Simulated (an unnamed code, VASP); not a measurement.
**Two plane-wave programs on Ta3N**

```
CELL_PARAMETERS angstrom
-1.77852 1.77852 4.81045
1.77852 -1.77852 4.81045
1.77852 1.77852 -4.81045
ATOMIC_POSITIONS crystal
Ta 0.50000 0.50000 0.00000
Ta 0.25000 0.75000 0.50000
Ta 0.75000 0.25000 0.50000
N 0.00000 0.00000 0.00000
```

Alike in both runs: functional r2SCAN; k mesh 6 × 6 × 6; occupations gaussian, width 0.1 eV; no spin polarisation.

The unnamed code relaxed the structure, and its values are those at the end. VASP's run is a single point on that final structure, the one shown.

|  | VASP | unnamed code |
| --- | --- | --- |
| version | VASP 6.6.1 | unnamed code |
| potentials or method | VASP PAW PBE potentials, release 64 (Ta_sv_GW, N) | scalar-relativistic, plane waves, PAW |
| plane-wave cutoff (eV) | 770 | 500 |
| valence electrons in the cell | 44 | 44 |

VASP gave:

```
gap on the k mesh at the Fermi level (eV) : none
pressure (GPa)                            : -0.4
```

Q: Estimate the unnamed code's values.

A: gap on the k mesh at the Fermi level (eV): none; pressure (GPa): 0.0.

VASP's potentials were made for PBE, not for r2SCAN. A gap of «none» marks a metal or a gap that the smearing closes. With one functional, cell and mesh, what is left measures potentials, basis and numerics.

The k mesh is coarse, so the values compare programs but aren't converged. Spin-orbit coupling is off throughout.

How long it took:

- unnamed code: 37 s of wall time on 1 thread of an Intel Xeon 6975P-C (Granite Rapids), started by `dft run input.yaml --threads 1 --pin off --max-ram 2560MiB --backend cpu --events-out ev --progress --plain --runs-dir out`.

Each run was timed once on a host shared with other jobs, which can slow it. The unnamed code's time covers its whole relaxation, of 9 steps. The unnamed code was a development build.
